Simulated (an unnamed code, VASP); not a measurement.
**In3GaP4: VASP beside the unnamed code**

```
In Ga P
1.0
     5.76927    0.00000    0.00000
     0.00000   -5.76927    0.00000
     0.00000    0.00000   -5.76927
In Ga P
3 1 4
Direct
  0.00000 0.00000 0.00000
  0.50000 0.50000 0.00000
  0.50000 0.00000 0.50000
  0.00000 0.50000 0.50000
  0.23905 0.26095 0.26095
  0.76095 0.73905 0.26095
  0.76095 0.26095 0.73905
  0.23905 0.73905 0.73905
```

Alike in both runs: functional PBEsol; k mesh 6 × 6 × 6; occupations gaussian, width 0.01 eV; no spin polarisation.

The unnamed code relaxed the structure, and its values are those at the end. VASP's run is a single point on that final structure, the one shown.

```csv
,VASP,unnamed code
version,VASP 6.6.1,unnamed code
potentials or method,"VASP PAW PBE potentials, release 64 (In_d, Ga_d, P), cutoff 520 eV","scalar-relativistic, plane waves, PAW"
valence electrons in the cell,72,72
```

```tsv
	VASP	unnamed code	unnamed code less VASP
gap on the k mesh at the Fermi level (eV)	0.76	0.76	0.000
least direct gap on the mesh (eV)	0.76	0.76	0.000
pressure (GPa)	-0.1	-0.1	+0.03
```

VASP's potentials were made for PBE, not for PBEsol. With one functional, cell and mesh, what is left measures potentials, basis and numerics.

How long it took:

- unnamed code: 87 s of wall time on 1 thread of an Arm Neoverse V1, started by `dft run input.yaml --threads 1 --pin off --max-ram 2560MiB --backend cpu --events-out ev --progress --plain --runs-dir out`.

Each run was timed once on a shared host, so it is rough. The unnamed code's time covers its whole relaxation, of 4 steps. The unnamed code was a development build. These times show the scale of the cost.
